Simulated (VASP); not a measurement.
Input of a VASP 6.6.1 run:

The input INCAR:

```
SYSTEM = TiZn7F16
PREC = Accurate ; ENCUT = 520
EDIFF = 1E-7 ; ISMEAR = 0
SIGMA = 0.05 ; LREAL = Auto
LASPH = .True. ; NELM = 150
ALGO = Normal ; ISIF = 2
LWAVE = .False. ; LCHARG = .False.
ISPIN = 2 ; MAGMOM = 1.46 0 0 0 0 0 0 0 0 0 0 0 0 0 0 0 0 0 0 0 0 0 0 0
LORBIT = 11 ; LMAXMIX = 4
LDAU = .True. ; LDAUTYPE = 2
LDAUL = 2 -1 -1 ; LDAUU = 3 0 0
LDAUJ = 0 0 0 ; LDAUPRINT = 1
GGA = PS ; NBANDS = 126
LUSENCCL = .False.
```

KPOINTS

```
Automatic mesh
0
Gamma
  4 4 4
  0 0 0
```

POSCAR

```
TiZn7F16
1.0
    9.4076000000      0.0000000000      0.0000000000
    4.7038000000      4.7038000000      0.0000000000
    4.7038000000      0.0000000000      6.2672000000
Ti Zn F
1 7 16
Direct
    0.0000000000      1.0000000000      0.0000000000
    0.2535504002      1.0000000000      0.4928991996
    0.5000000000      1.0000000000      0.0000000000
    0.7464495998      1.0000000000      0.5071008004
    0.8732584312      0.5000000000      0.2534831376
    0.1267415688      0.5000000000      0.7465168624
    0.3741261370      0.5000000000      0.2517477261
    0.6258738630      0.5000000000      0.7482522739
    0.0000000000      0.3099229135      0.0000000000
    0.2495789467      0.3027659887      0.5008421065
    0.5000000000      0.3046677614      0.0000000000
    0.7504210533      0.3027659887      0.4991578935
    0.5737810634      0.8029502120      0.2465374492
    0.8203185126      0.8029502120      0.7534625508
    0.0683573193      0.7997046902      0.2638759809
    0.3322333002      0.7997046902      0.7361240191
    0.0000000000      0.6900770865      0.0000000000
    0.2495789467      0.6972340113      0.5008421065
    0.5000000000      0.6953322386      0.0000000000
    0.7504210533      0.6972340113      0.4991578935
    0.1796814874      0.1970497880      0.2465374492
    0.4262189366      0.1970497880      0.7534625508
    0.6677666998      0.2002953098      0.2638759809
    0.9316426807      0.2002953098      0.7361240191
```

Potentials or basis: VASP PAW PBE potentials, release 64 (Ti_sv, Zn, F).

Command:

```console
$ cat potpaw_PBE.64/Ti_sv/POTCAR potpaw_PBE.64/Zn/POTCAR potpaw_PBE.64/F/POTCAR > POTCAR
$ mpirun -np 1 vasp_std > vasp.out
```

Task: Estimate the pressure.

Result: 3.5 GPa.

Task: Estimate the net moment.

Result: -1.91 μB per cell.

Task: Estimate the largest force.

Result: 0.291 eV/Å.

Eigenvalues of the final occupation matrices:
```tsv
site	spin	trace	eigenvalues
site 1 d	1	0.20	0.01 0.02 0.02 0.07 0.08
site 1 d	2	1.80	0.02 0.08 0.09 0.76 0.85
```

Caveat: the cell stands under pressure; the PAW data sets were made with another functional, which shifts forces and pressure a little.

Timing: the PBEsol+U single point behind this (24 atoms in its input) took 4.7 min of wall time on one NVIDIA H100 GPU, with one MPI rank of Intel Xeon 8481C. The host was shared with other jobs, which can slow a run.
